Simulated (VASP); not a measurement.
# Ga14SiN16 (a cell with a defect) in VASP: single point with PBE0

Aim: the single point of Ga14SiN16 (a cell with a defect) with PBE0.

Everything below comes from runs of VASP 6.6.1. Logs are shortened: lines on timing, memory, paths and dates and some standing lists are left out, and cuts for length are marked.

## 1. The cell of the first run

The cell holds a defect, 31 atoms: a = 6.437 Å, b = 6.437 Å, c = 10.487 Å, α = 90.00°, β = 90.00°, γ = 120.00°.

## 2. Single point, PBE0

POSCAR

```
Ga14SiN16
1.0
    6.4372426900      0.0000000000      0.0000000000
   -3.2186213500      5.5748157000      0.0000000000
    0.0000000000      0.0000000000     10.4870679900
Si Ga N
1 14 16
Direct
    0.4354593100      0.1474091200      0.2971920400
    0.1292054000      0.3121471500      0.4921536100
    0.3241429600      0.1690791800      0.7541772600
    0.1643066800      0.3415278600      1.0003960700
    0.3524836700      0.6643752800      0.2584572300
    0.1679936900      0.8396026400      0.5006230800
    0.3347841000      0.6673365700      0.7448526900
    0.1903997300      0.8481249300      1.0162052000
    0.8437719300      0.1559642700      0.2368893000
    0.8232555400      0.1592861700      0.7537148800
    0.6667772900      0.3346692500      0.9773136000
    0.8533750200      0.6678789900      0.2613571700
    0.6604579500      0.8182752500      0.4943299900
    0.8448949000      0.6752534600      0.7538088100
    0.6774386100      0.8252331100      0.9999707600
    0.3135876600      0.1735773900      0.4325094900
    0.1256816500      0.3984002100      0.1687018200
    0.3173645400      0.1669113200      0.9453486000
    0.1472951200      0.3248576100      0.6813380600
    0.3146055500      0.6439464300      0.4467655900
    0.2383383000      0.8890385000      0.2103549200
    0.3469327300      0.6750574500      0.9298866900
    0.1759448300      0.8431264600      0.6860100500
    0.7479174900      0.1115835800      0.4058580900
    0.6507788300      0.3386369200      0.1945696900
    0.8318854300      0.1519577600      0.9416804200
    0.6619159700      0.3384956400      0.7683926600
    0.8571844100      0.6974159400      0.4387826400
    0.6833245300      0.8146544800      0.1818266300
    0.8663609500      0.6821704600      0.9479802100
    0.6701549500      0.8297134700      0.6833019800
```

INCAR.step1

```
SYSTEM = Ga14SiN16
ALGO = Normal
EDIFF = 1E-5
ENCUT = 520
GGA = PE
GGA_COMPAT = .FALSE.
ISIF = 2
ISMEAR = -1
LASPH = .TRUE.
LREAL = Auto
LWAVE = .TRUE.
NBANDS = 154
NELECT = 268.0
NELM = 120
PREC = Accurate
SIGMA = 0.01
```

INCAR.step2

```
SYSTEM = Ga14SiN16
AEXX = 0.25
ALGO = Normal
EDIFF = 1E-6
ENCUT = 520
GGA = PE
GGA_COMPAT = .FALSE.
ISIF = 2
ISMEAR = -1
ISTART = 1
LASPH = .TRUE.
LCHARG = .TRUE.
LELF = .TRUE.
LHFCALC = .TRUE.
LREAL = Auto
LVHAR = .TRUE.
LWAVE = .FALSE.
NBANDS = 154
NELECT = 268.0
NELM = 120
PREC = Accurate
PRECFOCK = Fast
SIGMA = 0.01
```

KPOINTS

```
k-points
0
G
  1 1 1
  0 0 0
```

Potentials or basis: VASP PAW PBE potentials, release 64 (Si, Ga_d, N).

Started as:

```bash
> cat potpaw_PBE.64/Si/POTCAR potpaw_PBE.64/Ga_d/POTCAR potpaw_PBE.64/N/POTCAR > POTCAR
> cp INCAR.step1 INCAR
> mpirun -np 1 vasp_gam > vasp.out
> cp INCAR.step2 INCAR
> mpirun -np 1 vasp_gam > vasp.out
```

OUTCAR:

```text
SYSTEM = Ga14SiN16
   AEXX = 0.25
   EDIFF = 1E-6
   ENCUT = 520
   GGA = PE
   ISIF = 2
   ISMEAR = -1
   ISTART = 1
   LASPH = .TRUE.
   LHFCALC = .TRUE.
   LREAL = Auto
   NELECT = 268.0
   NELM = 120
   PREC = Accurate
   PRECFOCK = Fast

 ion  position               nearest neighbor table
   1  0.435  0.147  0.297-  16 1.67  25 1.70  21 1.76  24 2.42   9 2.68   6 2.83   5 2.91
   2  0.129  0.312  0.492-  16 1.91  20 1.91  19 1.99  24 2.31
   3  0.324  0.169  0.754-  27 1.89  23 1.96  18 2.01  19 2.01
   4  0.164  0.342  0.000-  17 1.84  18 1.92  26 1.96  22 2.00
   5  0.352  0.664  0.258-  17 1.86  20 1.99  21 1.99  29 2.01   1 2.91
   6  0.168  0.840  0.501-  28 1.85  23 1.94  20 2.00  16 2.00   1 2.83
   7  0.335  0.667  0.745-  22 1.94  23 1.97  31 1.98  19 2.02
   8  0.190  0.848  0.016-  18 1.94  30 1.94  22 2.05  21 2.06
   9  0.844  0.156  0.237-  17 1.85  24 1.85  29 1.99  25 2.14   1 2.68
  10  0.823  0.159  0.754-  27 1.91  19 1.96  26 1.97  31 1.98
  11  0.667  0.335  0.977-  30 1.97  26 1.98  18 1.98  27 2.19  25 2.28
  12  0.853  0.668  0.261-  28 1.87  29 1.95  25 1.98  21 2.22
  13  0.660  0.818  0.494-  28 1.88  24 1.92  31 1.98  20 1.99
  14  0.845  0.675  0.754-  27 1.89  23 1.98  31 1.98  30 2.04
  15  0.677  0.825  1.000-  29 1.91  26 1.92  30 1.94  22 1.99
  16  0.314  0.174  0.433-   1 1.67   2 1.91   6 2.00
  17  0.126  0.398  0.169-   4 1.84   9 1.85   5 1.86
  18  0.317  0.167  0.945-   4 1.92   8 1.94  11 1.98   3 2.01
  19  0.147  0.325  0.681-  10 1.96   2 1.99   3 2.01   7 2.02
  20  0.315  0.644  0.447-   2 1.91   5 1.99  13 1.99   6 2.00
  21  0.238  0.889  0.210-   1 1.76   5 1.99   8 2.06  12 2.22
  22  0.347  0.675  0.930-   7 1.94  15 1.99   4 2.00   8 2.05
  23  0.176  0.843  0.686-   6 1.94   3 1.96   7 1.97  14 1.98
  24  0.748  0.112  0.406-   9 1.85  13 1.92   2 2.31   1 2.42
  25  0.651  0.339  0.195-   1 1.70  12 1.98   9 2.14  11 2.28
  26  0.832  0.152  0.942-  15 1.92   4 1.96  10 1.97  11 1.98
  27  0.662  0.338  0.768-  14 1.89   3 1.89  10 1.91  11 2.19
  28  0.857  0.697  0.439-   6 1.85  12 1.87  13 1.88
  29  0.683  0.815  0.182-  15 1.91  12 1.95   9 1.99   5 2.01
  30  0.866  0.682  0.948-  15 1.94   8 1.94  11 1.97  14 2.04
  31  0.670  0.830  0.683-   7 1.98  14 1.98  10 1.98  13 1.98

  LATTYP: Found a hexagonal cell.
 ALAT       =     6.4372426900
 C/A-ratio  =     1.6291242221

  Lattice vectors:

 A1 = (   6.4372426900,   0.0000000000,   0.0000000000)
 A2 = (  -3.2186213500,   5.5748157000,   0.0000000000)
 A3 = (   0.0000000000,   0.0000000000,  10.4870679900)

Analysis of symmetry for initial positions (statically):
=====================================================================
 Subroutine PRICEL returns:
 Original cell was already a primitive cell.
[... 173 lines left out ...]
   IALGO  =     38    algorithm
   IMIX   =      1    mixing-type and parameters
     AMIX     =   0.40;   BMIX     =  1.00
     AMIX_MAG =   1.60;   BMIX_MAG =  1.00
  volume/ion in A,a.u.               =      12.14        81.93
  Fermi-wavevector in a.u.,A,eV,Ry     =   1.461924  2.762637 29.078686  2.137223
  Thomas-Fermi vector in A             =   2.578199
   LORBIT       =      0    0 simple, 1 ext, 2 COOP (PROOUT), +10 PAW based schemes
   GGA     = PE    functional components
   LHFCALC =     T    Hartree Fock is set to
   PRECFOCK=fast      Normal, Fast or Accurate (Low or Medium for compatibility)
   ENCUT4O =  -1.0   cutoff for four orbital integrals eV
   NKREDX  =     1    reduce k-point grid by
   NKREDY  =     1    reduce k-point grid by
   NKREDZ  =     1    reduce k-point grid by
   AEXX    =    0.2500 exact exchange contribution
   HFSCREEN=    0.0000 screening length (either q_TF or 0.3 A-1)
   HFSCREENC=   0.0000 screening length for correlation (either q_TF or 0.3 A-1)
   ENCUTFOCK=  -1.0 apply spherical cutoff to Coloumb kernel
   IVDW    =     0    specifies the selected vdW correction
   LEPSILON=     F    determine dielectric tensor
   LRPA    =     F    only Hartree local field effects (RPA)
 non-spin polarized calculation
  energy-cutoff  :      520.00
  volume of cell :      376.34
 maximum number of plane-waves:      5057
 NGX is ok and might be reduce to    48
  NGX = 24; NGY = 24; NGZ = 40

 number of electron     267.9999939 magnetization

 Free energy of the ion-electron system (eV)
  ---------------------------------------------------
  ext. energy  EPLUGINS =         0.00000000
  ---------------------------------------------------
  free energy    TOTEN  =      -223.69380999 eV

  energy without entropy =     -223.69380999  energy(sigma->0) =     -223.69380999

 E-fermi :   4.6609     XC(G=0):  -8.8000

 val. band max:        4.3635549160   @ k =   0.0000   0.0000   0.0000
 cond. band min:       7.0581429602   @ k =   0.0000   0.0000   0.0000
 fundamental gap:      2.6945880442
 Fermi energy:         4.6609289513

 k-point     1 :       0.0000    0.0000    0.0000
  band No.  band energies     occupation
      1     -14.0296      2.00000
      2     -13.7495      2.00000
      3     -13.6903      2.00000
      4     -13.6146      2.00000
      5     -13.5880      2.00000
      6     -13.5495      2.00000
[... 138 lines left out ...]
    145      10.5738      0.00000
    146      10.8074      0.00000
 [bands above 146 left out]

------------------------ aborting loop because EDIFF is reached ----------------------------------------

  FORCE on cell =-STRESS in cart. coord.  units (eV):
  Direction    XX          YY          ZZ          XY          YZ          ZX
  --------------------------------------------------------------------------------------
  -------------------------------------------------------------------------------------
  Total       14.6699361     21.3871229     -4.9057825     -2.3551928     -3.5454136     -4.3213497
  in kB       62.4531466     91.0496889    -20.8849956    -10.0265741    -15.0936060    -18.3969368
  external PRESSURE =      44.2059466 kB  Pullay stress =       0.0000000 kB

 VOLUME and BASIS-vectors are now :
 -----------------------------------------------------------------------------
  energy-cutoff  :      520.00
  volume of cell :      376.34
      direct lattice vectors                 reciprocal lattice vectors
     6.437242690  0.000000000  0.000000000     0.155346015  0.089689064  0.000000000
    -3.218621350  5.574815700  0.000000000     0.000000000  0.179378127  0.000000000
     0.000000000  0.000000000 10.487067990     0.000000000  0.000000000  0.095355537

 POSITION                                       TOTAL-FORCE (eV/Angst)
 -----------------------------------------------------------------------------------
      2.32870      0.82178      3.11667        -0.107982      0.086736     -0.005824
     -0.17296      1.74016      5.16125         0.132434      0.125596     -0.114401
      1.54239      0.94259      7.90911         0.146510      0.016318      0.054720
     -0.04157      1.90395      0.00415        -0.055271     -0.018556      0.066717
      0.13065      3.70377      2.71046        -0.079276     -0.046590     -0.109739
     -1.62095      4.68063      5.25007        -0.156031     -0.100793     -0.096413
[... 23 lines left out ...]
      3.38133      3.80297      9.94153        -0.046737      0.022354      0.104752
      1.64342      4.62550      7.16583        -0.034996      0.030712      0.160432
 -----------------------------------------------------------------------------------
    total drift:                               -0.006511      0.000906      0.010720

  FREE ENERGIE OF THE ION-ELECTRON SYSTEM (eV)
  ---------------------------------------------------
  free  energy   TOTEN  =      -223.6938099858 eV

  energy  without entropy=     -223.6938099858  energy(sigma->0) =     -223.69380999
```

OUTCAR.step1:

```text
SYSTEM = Ga14SiN16
   EDIFF = 1E-5
   ENCUT = 520
   GGA = PE
   ISIF = 2
[... 440 lines left out ...]
      0.13065      3.70377      2.71046        -0.003232     -0.025482     -0.011194
     -1.62095      4.68063      5.25007        -0.021127     -0.015888      0.003817
[... 23 lines left out ...]
      3.38133      3.80297      9.94153        -0.003884      0.004813      0.012153
      1.64342      4.62550      7.16583        -0.000291      0.000550     -0.007482
 -----------------------------------------------------------------------------------
    total drift:                               -0.008140      0.003092      0.005749

  FREE ENERGIE OF THE ION-ELECTRON SYSTEM (eV)
  ---------------------------------------------------
  free  energy   TOTEN  =      -165.3364586490 eV

  energy  without entropy=     -165.3364586490  energy(sigma->0) =     -165.33645865
```

It took 9.4 min on 1 thread of AMD EPYC 9755, shared host; peak memory 0.44 GiB.

What came out:

```
Free energy   : -223.6938 eV
Largest force : 0.347 eV/Å
```

Forces in eV/Å, atoms in the order of the input:
```
Si  -0.108  0.087 -0.006
Ga   0.132  0.126 -0.114
Ga   0.147  0.016  0.055
Ga  -0.055 -0.019  0.067
Ga  -0.079 -0.047 -0.110
Ga  -0.156 -0.101 -0.096
Ga  -0.022  0.054 -0.047
Ga  -0.053  0.067 -0.156
Ga  -0.006  0.068  0.078
Ga  -0.102  0.061  0.093
Ga   0.003  0.004 -0.187
Ga  -0.150 -0.008  0.179
Ga   0.063 -0.052 -0.177
Ga   0.011 -0.131  0.022
Ga   0.053  0.044  0.002
N   -0.026 -0.219 -0.269
N    0.039 -0.071  0.048
N    0.001 -0.007  0.080
N   -0.017 -0.048  0.083
N    0.045  0.011 -0.042
N    0.157  0.013  0.062
N    0.020 -0.005  0.055
N   -0.025 -0.011  0.120
N    0.195 -0.008 -0.062
N   -0.016 -0.180  0.264
N    0.021 -0.023  0.024
N    0.009  0.004 -0.123
N    0.035  0.280 -0.120
N   -0.033  0.041  0.013
N   -0.047  0.022  0.105
N   -0.035  0.031  0.160
```

Levels at points of the mesh, in eV from the Fermi level:
| k point | band 132 | band 133 | band 134 | band 135 | band 136 | band 137 |
| --- | --- | --- | --- | --- | --- | --- |
| (0.00, 0.00, 0.00) | -1.05 | -0.74 | -0.30 | 2.40 | 4.20 | 4.73 |

Caveat: the k points lie up to 1.13 Å⁻¹ apart, too coarse for converged energies, forces and pressures; the cell carries a net charge on a neutralising background, which shifts energy and pressure; the cell is charged against a uniform background, so pressure and absolute levels hang on convention; the PAW data sets were made with another functional, which shifts forces and pressure a little.
